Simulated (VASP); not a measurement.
A run of VASP 6.6.1 is set up as follows.

INCAR

```
PREC = Accurate
ENCUT = 500
EDIFF = 1E-7
ISMEAR = 0
SIGMA = 0.15
LREAL = False
LASPH = True
NELM = 120
ALGO = Normal
ISIF = 3
LWAVE = False
LCHARG = False
GGA = PE
IBRION = 2
NSW = 36
EDIFFG = -0.08
GGA_COMPAT = False
NELMIN = 4
```

The input KPOINTS:

```
regular mesh
0
Gamma
  3 3 3
```

The input POSCAR:

```
Sn2H3Br
1.0
    6.0057612900      0.0000000000      0.0000000000
   -3.0028806500      5.2011418500      0.0000000000
    0.0000000000      0.0000000000      3.5302488800
Sn H Br
2 3 1
Direct
    0.3333333300      0.6666666700      0.5000000000
    0.6666666700      0.3333333300      0.5000000000
    0.0000000000      0.5000000000      0.0000000000
    0.5000000000      0.0000000000      0.0000000000
    0.5000000000      0.5000000000      0.0000000000
    0.0000000000      0.0000000000      0.5000000000
```

Potentials or basis: VASP PAW PBE potentials, release 64 (Sn_d, H, Br).

The run is started by

```sh
$ cat potpaw_PBE.64/Sn_d/POTCAR potpaw_PBE.64/H/POTCAR potpaw_PBE.64/Br/POTCAR > POTCAR
$ mpirun -np 1 vasp_std > vasp.out
```

Question: What does it give for the band gap on the k mesh?

Answer: Zero (bands 19 and 20 overlap by 2.16 eV).

Question: Predict the relaxed cell.

Answer: a = 5.755 Å, b = 5.755 Å, c = 3.351 Å, α = 90.00°, β = 90.00°, γ = 120.00°.

The path:
```
step  energy change (eV)  largest force (eV/Å)  pressure (GPa)  volume (Å³)
   1              0.0000                0.0000           -5.26       110.27
   2             -0.2331                0.0000           -2.24       100.91
   3             -0.2645                0.0000           -0.34        96.88
   4             -0.2647                0.0000           -0.14        96.51
   5             -0.2682                0.0000            0.00        96.11
```

Caveat: the k points lie up to 0.63 Å⁻¹ apart in the final cell, too coarse for converged energies and pressures of a metal; spin-orbit coupling is left out, which moves the levels of the heavy elements.

The PBE cell relaxation behind this (6 atoms in its input) needed 2.6 min on one MPI rank of Intel Xeon (Emerald Rapids). The host was shared with other jobs, which can slow a run.
